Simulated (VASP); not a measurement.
# Pd (Pm-3n) in VASP: a series of runs

Pd is run at these levels: r2SCAN; tasks: single point, relaxation of cell and atoms.

Everything below comes from runs of VASP 6.6.1. Logs are shortened: lines on timing, memory, paths and dates and some standing lists are left out, and cuts for length are marked.

## (1) The cell of the first run

It takes space group Pm-3n (No. 223, cubic). The conventional cell has a = 4.971 Å, b = 4.971 Å, c = 4.971 Å, α = 90.00°, β = 90.00°, γ = 90.00°. Within 3.7 Å of Pd (site symmetry m-3) lie 12 Pd at 2.78 Å. Within 3.3 Å of Pd (site symmetry -4m2) lie 14 Pd at 2.49 to 3.04 Å.

## (2) Single point, r2SCAN

POSCAR

```
Pd
1.0
    4.9711815399      0.0000000000      0.0000000000
    0.0000000000      4.9711815399      0.0000000000
    0.0000000000      0.0000000000      4.9711815399
Pd
8
Direct
    0.0000000000      0.0000000000      1.0000000000
    0.5000000000      0.5000000000      0.5000000000
    0.2500000000      0.0000000000      0.5000000000
    0.7500000000      0.0000000000      0.5000000000
    0.5000000000      0.2500000000      1.0000000000
    0.5000000000      0.7500000000      1.0000000000
    1.0000000000      0.5000000000      0.2500000000
    1.0000000000      0.5000000000      0.7500000000
```

INCAR.step1

```
PREC     = Accurate       # precision mode
ENCUT    = 520            # plane-wave cutoff, eV
ISMEAR   = -1             # smearing method
SIGMA    = 0.1            # smearing width, eV
LREAL    = F              # projectors in reciprocal space
LASPH    = T              # aspherical terms in the spheres
NELM     = 60             # most SCF steps
NBANDS   = 50             # bands
GGA      = PE             # functional
ALGO     = Normal         # electronic algorithm
EDIFF    = 1E-4           # SCF threshold, eV
LWAVE    = T              # write WAVECAR
LCHARG   = F              # write CHGCAR
```

INCAR.step2

```
PREC     = Accurate       # precision mode
ENCUT    = 520            # plane-wave cutoff, eV
EDIFF    = 1E-6           # SCF threshold, eV
ISMEAR   = -1             # smearing method
SIGMA    = 0.1            # smearing width, eV
LREAL    = F              # projectors in reciprocal space
LASPH    = T              # aspherical terms in the spheres
NELM     = 60             # most SCF steps
ALGO     = Normal         # electronic algorithm
ISIF     = 2              # what is computed and relaxed
LWAVE    = F              # write WAVECAR
LCHARG   = F              # write CHGCAR
METAGGA  = R2SCAN         # meta-GGA
LMIXTAU  = T            
NBANDS   = 50             # bands
ISTART   = 1
```

KPOINTS

```
Automatic mesh
0
Gamma
  5 5 5
```

Potentials or basis: VASP PAW PBE potentials, release 64 (Pd).

Started as:

```console
$ cat potpaw_PBE.64/Pd/POTCAR > POTCAR
$ cp INCAR.step1 INCAR
$ mpirun -np 1 vasp_std > vasp.out
$ cp INCAR.step2 INCAR
$ mpirun -np 1 vasp_std > vasp.out
```

OUTCAR:

```text
PREC = Accurate
   ENCUT = 520
   EDIFF = 1E-6
   ISMEAR = -1
   LREAL = F
   LASPH = T
   NELM = 60
   ISIF = 2
   METAGGA = R2SCAN
   ISTART = 1

 ion  position               nearest neighbor table
   1  0.000  0.000  0.000-   3 2.78   4 2.78   5 2.78   6 2.78   7 2.78   8 2.78   3 2.78   4 2.78
                             7 2.78   8 2.78   5 2.78   6 2.78
   2  0.500  0.500  0.500-   3 2.78   4 2.78   5 2.78   6 2.78   7 2.78   8 2.78   5 2.78   6 2.78
                             3 2.78   4 2.78   7 2.78   8 2.78
   3  0.250  0.000  0.500-   4 2.49   4 2.49   1 2.78   1 2.78   2 2.78   2 2.78   8 3.04   5 3.04
                             5 3.04   6 3.04   6 3.04   7 3.04   8 3.04   7 3.04
   4  0.750  0.000  0.500-   3 2.49   3 2.49   1 2.78   1 2.78   2 2.78   2 2.78   8 3.04   5 3.04
                             5 3.04   6 3.04   6 3.04   7 3.04   8 3.04   7 3.04
   5  0.500  0.250  0.000-   6 2.49   6 2.49   1 2.78   2 2.78   2 2.78   1 2.78   8 3.04   4 3.04
                             3 3.04   4 3.04   3 3.04   7 3.04   7 3.04   8 3.04
   6  0.500  0.750  0.000-   5 2.49   5 2.49   1 2.78   2 2.78   2 2.78   1 2.78   8 3.04   4 3.04
                             3 3.04   4 3.04   3 3.04   7 3.04   7 3.04   8 3.04
   7  0.000  0.500  0.250-   8 2.49   8 2.49   1 2.78   2 2.78   1 2.78   2 2.78   3 3.04   4 3.04
                             5 3.04   3 3.04   4 3.04   6 3.04   5 3.04   6 3.04
   8  0.000  0.500  0.750-   7 2.49   7 2.49   1 2.78   2 2.78   1 2.78   2 2.78   3 3.04   4 3.04
                             5 3.04   3 3.04   4 3.04   6 3.04   5 3.04   6 3.04

  LATTYP: Found a simple cubic cell.
 ALAT       =     4.9711815399

  Lattice vectors:

 A1 = (   4.9711815399,   0.0000000000,   0.0000000000)
 A2 = (   0.0000000000,   4.9711815399,   0.0000000000)
 A3 = (   0.0000000000,   0.0000000000,   4.9711815399)

Analysis of symmetry for initial positions (statically):
=====================================================================
 Subroutine PRICEL returns:
 Original cell was already a primitive cell.

 Routine SETGRP: Setting up the symmetry group for a
 simple cubic supercell.

 Subroutine GETGRP returns: Found 48 space group operations
 (whereof 24 operations were pure point group operations)
 out of a pool of 48 trial point group operations.

The static configuration has the point symmetry T_h .
 The point group associated with its full space group is O_h .

Analysis of symmetry for dynamics (positions and initial velocities):
=====================================================================
 Subroutine PRICEL returns:
 Original cell was already a primitive cell.

 Routine SETGRP: Setting up the symmetry group for a
 simple cubic supercell.

 Subroutine GETGRP returns: Found 48 space group operations
 (whereof 24 operations were pure point group operations)
 out of a pool of 48 trial point group operations.

The dynamic configuration has the point symmetry T_h .
 The point group associated with its full space group is O_h .

 Subroutine INISYM returns: Found 48 space group operations
 (whereof 24 operations are pure point group operations),
 and found     1 'primitive' translations

----------------------------------------------------------------------------------------

                                     Primitive cell

  volume of cell :     122.8510

  direct lattice vectors                    reciprocal lattice vectors
     4.971181540  0.000000000  0.000000000     0.201159421  0.000000000  0.000000000
     0.000000000  4.971181540  0.000000000     0.000000000  0.201159421  0.000000000
     0.000000000  0.000000000  4.971181540     0.000000000  0.000000000  0.201159421

  length of vectors
     4.971181540  4.971181540  4.971181540     0.201159421  0.201159421  0.201159421

  position of ions in fractional coordinates (direct lattice)
     0.000000000  0.000000000  0.000000000
     0.500000000  0.500000000  0.500000000
     0.250000000  0.000000000  0.500000000
     0.750000000  0.000000000  0.500000000
     0.500000000  0.250000000  0.000000000
     0.500000000  0.750000000  0.000000000
     0.000000000  0.500000000  0.250000000
     0.000000000  0.500000000  0.750000000

  ion indices of the primitive-cell ions
   primitive index   ion index
                 1           1
                 2           2
                 3           3
                 4           4
                 5           5
                 6           6
                 7           7
                 8           8

----------------------------------------------------------------------------------------

 KPOINTS: Automatic mesh

Automatic generation of k-mesh.
 Grid dimensions read from file:
 generate k-points for:    5    5    5

 Generating k-lattice:

  Cartesian coordinates                     Fractional coordinates (reciprocal lattice)
     0.040231884  0.000000000  0.000000000     0.200000000  0.000000000  0.000000000
     0.000000000  0.040231884  0.000000000     0.000000000  0.200000000  0.000000000
     0.000000000  0.000000000  0.040231884     0.000000000  0.000000000  0.200000000

  Length of vectors
     0.040231884  0.040231884  0.040231884

  Shift w.r.t. Gamma in fractional coordinates (k-lattice)
     0.000000000  0.000000000  0.000000000

 Subroutine IBZKPT returns following result:
 ===========================================

 Found     10 irreducible k-points:

 Following reciprocal coordinates:
            Coordinates               Weight
  0.000000  0.000000  0.000000      1.000000
  0.200000  0.000000  0.000000      6.000000
  0.400000  0.000000  0.000000      6.000000
  0.200000  0.200000  0.000000     12.000000
  0.400000  0.200000  0.000000     24.000000
  0.400000  0.400000  0.000000     12.000000
  0.200000  0.200000  0.200000      8.000000
  0.400000  0.200000  0.200000     24.000000
  0.400000  0.400000  0.200000     24.000000
  0.400000  0.400000  0.400000      8.000000
   k-points           NKPTS =     10   k-points in BZ     NKDIM =     10   number of bands    NBANDS=     50
   number of dos      NEDOS =    301   number of ions     NIONS =      8
   total plane-waves  NPLWV =  64000
   dimension x,y,z NGX =    40 NGY =   40 NGZ =   40
   dimension x,y,z NGXF=    80 NGYF=   80 NGZF=   80
   ions per type =               8
   NGX,Y,Z   is equivalent  to a cutoff of  13.38, 13.38, 13.38 a.u.
   NGXF,Y,Z  is equivalent  to a cutoff of  26.75, 26.75, 26.75 a.u.
 SYSTEM =  unknown system
   PREC   = accura    normal or accurate (medium, high low for compatibility)
   ISTART =      1    job   : 0-new  1-cont  2-samecut
   ICHARG =      0    charge: 1-file 2-atom 10-const
   ISPIN  =      1    spin polarized calculation?
   LNONCOLLINEAR =      F non collinear calculations
   LSORBIT =      F    spin-orbit coupling
   LASPH  =      T    aspherical Exc in radial PAW
   ENCUT  =  520.0 eV  38.22 Ry    6.18 a.u.   9.24  9.24  9.24*2*pi/ulx,y,z
   NELM   =     60;   NELMIN=  2; NELMDL=  0     # of ELM steps
   EDIFF  = 0.1E-05   stopping-criterion for ELM
   LREAL  =      F    real-space projection
   EDIFFG = 0.1E-04   stopping-criterion for IOM
   NSW    =      0    number of steps for IOM
   IBRION =     -1    ionic relax: 0-MD 1-quasi-New 2-CG
   NFREE  =      0    steps in history (QN), initial steepest desc. (CG)
   ISIF   =      2    stress and relaxation
   ISYM   =      2    0-nonsym 1-usesym 2-fastsym
   POTIM  = 0.5000    time-step for ionic-motion
   TEBEG  =    0.0;   TEEND  =   0.0 temperature during run
   PSTRESS=    0.0 pullay stress
   NELECT =      80.0000    total number of electrons
   NUPDOWN=      -1.0000    fix difference up-down
   EMIN   =  10.00;   EMAX   =-10.00  energy-range for DOS
   EFERMI =   0.00;   METHOD = LEGACY
   ISMEAR =    -1;   SIGMA  =   0.10  broadening in eV -4-tet -1-fermi 0-gaus
   EFERMI_NEDOS =   21; number of points for ismear=-14 and -15
   IALGO  =     38    algorithm
   IMIX   =      4    mixing-type and parameters
     AMIX     =   0.40;   BMIX     =  1.00
     AMIX_MAG =   1.60;   BMIX_MAG =  1.00
  volume/ion in A,a.u.               =      15.36       103.63
  Fermi-wavevector in a.u.,A,eV,Ry     =   1.418987  2.681497 27.395674  2.013525
  Thomas-Fermi vector in A             =   2.540055
   LORBIT       =      0    0 simple, 1 ext, 2 COOP (PROOUT), +10 PAW based schemes
   METAGGA = R2SCAN    functional components
   LHFCALC =     F    Hartree Fock is set to
   AEXX    =    0.0000 exact exchange contribution
   IVDW    =     0    specifies the selected vdW correction
   LEPSILON=     F    determine dielectric tensor
   LRPA    =     F    only Hartree local field effects (RPA)
 non-spin polarized calculation
  energy-cutoff  :      520.00
  volume of cell :      122.85
 maximum number of plane-waves:      3322
 NGX is ok and might be reduce to    40

 number of electron      80.0000017 magnetization

 Free energy of the ion-electron system (eV)
  ---------------------------------------------------
  ext. energy  EPLUGINS =         0.00000000
  ---------------------------------------------------
  free energy    TOTEN  =      -182.77082849 eV

  energy without entropy =     -182.36474577  energy(sigma->0) =     -182.56778713

 E-fermi :   8.9863     XC(G=0): -13.8089

 val. band max:        8.9806738933   @ k =   0.0000   0.0000   0.0000
 cond. band min:       8.9863805263   @ k =   0.2000   0.0000   0.0000
 fundamental gap:      0.0057066329
 Fermi energy:         8.9863044428

 k-point     1 :       0.0000    0.0000    0.0000
  band No.  band energies     occupation
      1       2.0833      2.00000
      2       3.6231      2.00000
      3       3.6231      2.00000
      4       4.3854      2.00000
      5       4.4814      2.00000
      6       4.4814      2.00000
[... 42 lines left out ...]
     49      18.6327      0.00000
     50      18.6894      0.00000

 k-point     2 :       0.2000    0.0000    0.0000
  band No.  band energies     occupation
      1       2.3813      2.00000
      2       3.5808      2.00000
      3       3.8538      2.00000
      4       4.2192      2.00000
      5       4.4865      2.00000
      6       4.5385      2.00000
[... 42 lines left out ...]
     49      17.0617      0.00000
     50      17.0617      0.00000

 k-point     3 :       0.4000    0.0000    0.0000
  band No.  band energies     occupation
      1       3.1309      2.00000
      2       3.5462      2.00000
      3       3.9634      2.00000
      4       4.0426      2.00000
      5       4.5298      2.00000
      6       4.6668      2.00000
[... 360 lines left out ...]
     49      18.2691      0.00000
     50      19.2964      0.00000

 k-point    10 :       0.4000    0.4000    0.4000
  band No.  band energies     occupation
      1       4.4154      2.00000
      2       4.4154      2.00000
      3       4.5117      2.00000
      4       4.5614      2.00000
      5       4.5614      2.00000
      6       4.5804      2.00000
[... 42 lines left out ...]
     49      21.0490      0.00000
     50      21.0490      0.00000

------------------------ aborting loop because EDIFF is reached ----------------------------------------

  FORCE on cell =-STRESS in cart. coord.  units (eV):
  Direction    XX          YY          ZZ          XY          YZ          ZX
  --------------------------------------------------------------------------------------
  -------------------------------------------------------------------------------------
  Total        0.4315694      0.4315694      0.4315694      0.0000000     -0.0000000      0.0000000
  in kB        5.6283666      5.6283666      5.6283666      0.0000000     -0.0000000      0.0000000
  external PRESSURE =       5.6283666 kB  Pullay stress =       0.0000000 kB

 VOLUME and BASIS-vectors are now :
 -----------------------------------------------------------------------------
  energy-cutoff  :      520.00
  volume of cell :      122.85
      direct lattice vectors                 reciprocal lattice vectors
     4.971181540  0.000000000  0.000000000     0.201159421  0.000000000  0.000000000
     0.000000000  4.971181540  0.000000000     0.000000000  0.201159421  0.000000000
     0.000000000  0.000000000  4.971181540     0.000000000  0.000000000  0.201159421

 POSITION                                       TOTAL-FORCE (eV/Angst)
 -----------------------------------------------------------------------------------
      0.00000      0.00000      0.00000        -0.000000     -0.000000     -0.000000
      2.48559      2.48559      2.48559        -0.000000     -0.000000     -0.000000
      1.24280      0.00000      2.48559        -0.000000      0.000000      0.000000
      3.72839      0.00000      2.48559         0.000000     -0.000000      0.000000
      2.48559      1.24280      0.00000        -0.000000     -0.000000      0.000000
      2.48559      3.72839      0.00000         0.000000      0.000000     -0.000000
      0.00000      2.48559      1.24280        -0.000000      0.000000      0.000000
      0.00000      2.48559      3.72839         0.000000      0.000000     -0.000000
 -----------------------------------------------------------------------------------
    total drift:                               -0.000000     -0.000000      0.000000

  FREE ENERGIE OF THE ION-ELECTRON SYSTEM (eV)
  ---------------------------------------------------
  free  energy   TOTEN  =      -182.7708284909 eV

  energy  without entropy=     -182.3647457717  energy(sigma->0) =     -182.56778713
```

It took 1.8 min on 1 thread of Intel Xeon 6975P-C (Granite Rapids), shared host; peak memory 0.26 GiB.

Results:

```yaml
Free_energy: -182.7708 eV
Pressure: 0.6 GPa
Band_gap_on_the_k_mesh: zero (bands 40 and 41 overlap by 0.18 eV)
```

Levels at points of the mesh, in eV from the Fermi level:
| k point | band 37 | band 38 | band 39 | band 40 | band 41 | band 42 | band 43 | band 44 |
| --- | --- | --- | --- | --- | --- | --- | --- | --- |
| (0.00, 0.00, 0.00) | -0.29 | -0.29 | -0.01 | -0.01 | -0.01 | 2.66 | 2.66 | 2.66 |

Caveat: the PAW data sets were made with another functional, which shifts forces and pressure a little.

(Continued in part 2 of 2.)

The gap in the log of VASP goes by the Fermi energy; the results here count the filled bands.